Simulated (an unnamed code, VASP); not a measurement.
**One calculation of Ni, two programs**

Contents of INCAR:

```
SYSTEM = Ni
  PREC = Accurate
  ENCUT = 520
  EDIFF = 1E-6
  ISMEAR = 0
  SIGMA = 0.1
  LREAL = .False.
  LASPH = .True.
  NELM = 150
  ALGO = Fast
  ISIF = 2
  LWAVE = .False.
  LCHARG = .True.
  ISPIN = 2
  MAGMOM = 0.64
  LORBIT = 11
  LMAXMIX = 4
  GGA = PE
  LELF = .True.
  LVHAR = .True.
  NBANDS = 15
```

The input KPOINTS:

```
Automatic mesh
0
Gamma
  22 22 22
  0 0 0
```

File POSCAR:

```
Ni
1.0
   -1.3418273698      1.3418273698      1.3418273698
    1.3418273698     -1.3418273698      1.3418273698
    1.3418273698      1.3418273698     -1.3418273698
Ni
1
Direct
    0.0000000000      0.0000000000      0.0000000000
```

Input for the unnamed code:

```yaml
crystal:
  lattice:
    - [-1.3418273698, 1.3418273698, 1.3418273698]
    - [1.3418273698, -1.3418273698, 1.3418273698]
    - [1.3418273698, 1.3418273698, -1.3418273698]
  atoms:
    - { symbol: Ni, position: [0.0, 0.0, 0.0], spin: 0.64 }
basis:
  ecutwfc: 420
kpoints:
  mp_grid: { grid: [22, 22, 22] }
hamiltonian:
  xc: pbe
scf:
  occupations: { method: gaussian, width: 0.1 }
output:
  forces: true
  stress: true
  eigenvalues: true
  populations: true
magnetization:
  spin_polarized: true
```

Alike in both runs: task single point; functional PBE; k mesh 22 × 22 × 22; occupations gaussian, width 0.1 eV; collinear spin.

|  | VASP | unnamed code |
| --- | --- | --- |
| version | VASP 6.6.1 | unnamed code |
| potentials or method | VASP PAW PBE potentials, release 64 (Ni) | scalar-relativistic, plane waves, PAW |
| plane-wave cutoff (eV) | 520 | 420 |
| valence electrons in the cell | 10 | 18 |

The unnamed code gave:

- gap on the k mesh at the Fermi level (eV): none
- net moment per atom (μB): 0.44
- size of the moment on the site where the two differ most (μB): 0.46

**Question.** What did VASP give for the same quantities?

**Answer.** gap on the k mesh at the Fermi level (eV): none; net moment per atom (μB): 0.43; size of the moment on the site where the two differ most (μB): 0.43.

Site moments also hang on the region over which each program counts them. A gap of «none» marks a metal or a gap that the smearing closes. The functional is the same, so the differences come from potentials, cutoffs and numerics. VASP's potentials hold 10 valence electrons a cell and the unnamed code's 18, so a difference there can come from the potentials and not from the codes.

How long it took:

|  | unnamed code | VASP |
| --- | --- | --- |
| wall time | 9.8 s | not given |
| run on | 1 thread | 1 core |
| processor | Arm Neoverse V2 | Intel Xeon 6975P-C (Granite Rapids) |
| launch command | `dft run input.yaml --threads 1 --pin off --max-ram 2560MiB --backend cpu --events-out ev --progress --plain --runs-dir out` | `mpirun -np 1 vasp_std > vasp.out` |

Each run was timed once on a shared host, so it is rough. A run may also have computed things that aren't shown. The unnamed code was a development build. These times show the scale of the cost.
